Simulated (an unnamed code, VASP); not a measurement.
CaF2: VASP beside the unnamed code

File INCAR:

```
PREC = Accurate ; ENCUT = 600
EDIFF = 1E-6 ; ISMEAR = 0
SIGMA = 0.01 ; LREAL = False
LASPH = True ; NELM = 120
ALGO = Normal ; ISIF = 2
LWAVE = False ; LCHARG = False
GGA = PS ; NBANDS = 19
GGA_COMPAT = False
```

Contents of KPOINTS:

```
regular mesh
0
Gamma
  5 5 5
```

POSCAR

```
CaF2
1.0
    0.0000000000      2.7310000000      2.7310000000
    2.7310000000      0.0000000000      2.7310000000
    2.7310000000      2.7310000000      0.0000000000
Ca F
1 2
Direct
    0.0000000000      0.0000000000      0.0000000000
    0.2500000000      0.2500000000      0.2500000000
    0.7518308312      0.7481691688      0.7518308312
```

Input for the unnamed code:

```yaml
crystal:
  lattice:
    - [0.0, 2.731, 2.731]
    - [2.731, 0.0, 2.731]
    - [2.731, 2.731, 0.0]
  atoms:
    - { symbol: Ca, position: [0.0, 0.0, 0.0] }
    - { symbol: F, position: [0.25, 0.25, 0.25] }
    - { symbol: F, position: [0.7518308311973636, 0.7481691688026364, 0.7518308311973636] }
basis:
  ecutwfc: 421.77648681281397
kpoints:
  mp_grid:
    grid: [5, 5, 5]
hamiltonian:
  xc: pbesol
scf:
  occupations:
    method: fixed
output:
  forces: true
```

Alike in both runs: task single point; functional PBEsol; k mesh 5 × 5 × 5; no spin polarisation.

```csv
,VASP,unnamed code
version,VASP 6.6.1,unnamed code
potentials or method,"VASP PAW PBE potentials, release 64 (Ca_sv, F), cutoff 600 eV","plane waves, PAW"
occupations,"gaussian, width 0.01 eV",fixed
valence electrons in the cell,24,24
```

|  | VASP | unnamed code | unnamed code less VASP |
| --- | --- | --- | --- |
| rms of the force components (eV/Å) | 0.018 | 0.017 | -0.0004 |

VASP's potentials were made for PBE, not for PBEsol. Atom by atom the forces differ by 0.001 eV/Å (rms over components).
